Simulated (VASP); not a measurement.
Input of a VASP 6.6.1 run:

Contents of INCAR:

```
SYSTEM = Ga12O19
PREC     = Accurate       ! precision mode
ENCUT    = 520            ! plane-wave cutoff, eV
EDIFF    = 1E-6           ! SCF threshold, eV
ISMEAR   = -1             ! smearing method
SIGMA    = 0.01           ! smearing width, eV
LREAL    = Auto         
LASPH    = .True.         ! aspherical terms in the spheres
NELM     = 80             ! most SCF steps
ALGO     = Normal         ! electronic algorithm
ISIF     = 2              ! what is computed and relaxed
LWAVE    = .False.        ! write WAVECAR
LCHARG   = .True.         ! write CHGCAR
GGA      = PE             ! functional
LELF     = .True.         ! ELF
LVHAR    = .True.       
NBANDS   = 156            ! bands
NELECT   = 272.0
```

KPOINTS

```
Automatic mesh
0
Gamma
  1 1 1
  0.25 0.25 0.25
```

Contents of POSCAR:

```
Ga12O19
1.0
    0.0000000000      9.2496621800      0.0000000000
   -1.3977182400      0.0000000000      5.7085775500
    6.2279771500     -1.5416103600      0.0067278600
Ga O
12 19
Direct
    0.1137302031      0.6807250292      0.6763650765
    0.2247308832      0.3454790331      0.3023333671
    0.3033641156      0.2133134600      0.8014373876
    0.0200651448      0.7906099983      0.1731405009
    0.4499721403      0.6954874128      0.6940844535
    0.5443536599      0.3404560141      0.3138711279
    0.6386201767      0.2194637675      0.8337206576
    0.3625761882      0.8153790952      0.1759082431
    0.7738420743      0.6848036963      0.6772680362
    0.8925137431      0.2226447008      0.3310354497
    0.9721712965      0.1988935009      0.8359600744
    0.7080416383      0.7984404273      0.1929458037
    0.1718257825      0.7296808540      0.0055510390
    0.1707466121      0.2697599562      0.9750427289
    0.2800146867      0.4492509566      0.6499707008
    0.0770450309      0.5714731943      0.3514780143
    0.0822390262      0.1178675504      0.2801677803
    0.2803236677      0.8976400009      0.6750192172
    0.5044397002      0.7533541565      0.0128742907
    0.4915400886      0.2752648917      0.9853313444
    0.5974813654      0.4382525827      0.6569576113
    0.3922251066      0.5871174455      0.3488449304
    0.3856336293      0.1274122051      0.3232338258
    0.6102439525      0.9058891988      0.6819562272
    0.8226424016      0.6843954175     -0.0209755925
    0.8327706670      0.2385703489      1.0059367751
    0.9425933487      0.4026167542      0.6380162543
    0.7028038701      0.5783379084      0.3624518420
    0.6864043486      0.1251989610      0.2999420659
    0.9573375715      0.8760189388      0.7483975415
    0.8995139827      0.9102034979      0.3706042868
```

Potentials or basis: VASP PAW PBE potentials, release 64 (Ga_d, O).

The run is started by

```sh
$ cat potpaw_PBE.64/Ga_d/POTCAR potpaw_PBE.64/O/POTCAR > POTCAR
$ mpirun -np 1 vasp_std > vasp.out
```

What does it give for the largest force?

0.069 eV/Å.

Forces on the atoms (eV/Å):
```
Ga  -0.008 -0.024 -0.004
Ga  -0.008 -0.006 -0.004
Ga  -0.002 -0.002  0.005
Ga  -0.003  0.029 -0.011
Ga  -0.007  0.004  0.002
Ga  -0.015  0.012 -0.002
Ga  -0.003  0.011  0.011
Ga   0.008 -0.002  0.007
Ga  -0.014  0.029 -0.018
Ga  -0.014 -0.004  0.067
Ga  -0.005 -0.001 -0.011
Ga   0.001 -0.024 -0.020
O   -0.004 -0.001 -0.014
O   -0.002  0.020  0.009
O    0.003  0.001 -0.004
O   -0.010 -0.020 -0.011
O   -0.002  0.024 -0.002
O   -0.020 -0.003  0.005
O   -0.001 -0.002 -0.002
O    0.016 -0.013  0.008
O    0.010 -0.002 -0.004
O   -0.010  0.000  0.011
O    0.026  0.004 -0.022
O   -0.021 -0.001  0.003
O   -0.010 -0.010 -0.026
O    0.021 -0.008  0.009
O    0.009 -0.009  0.035
O   -0.012  0.009 -0.013
O    0.001 -0.018 -0.004
O    0.018  0.006  0.021
O    0.060  0.002 -0.019
```

Caveat: the k points lie up to 1.10 Å⁻¹ apart, too coarse for converged energies, forces and pressures; the cell carries a net charge on a neutralising background, which shifts energy and pressure.

Run time: the PBE single point behind this (31 atoms in its input) took 1.8 min of wall time on one MPI rank of Intel Xeon 6975P-C (Granite Rapids). The host was shared with other jobs, which can slow a run.
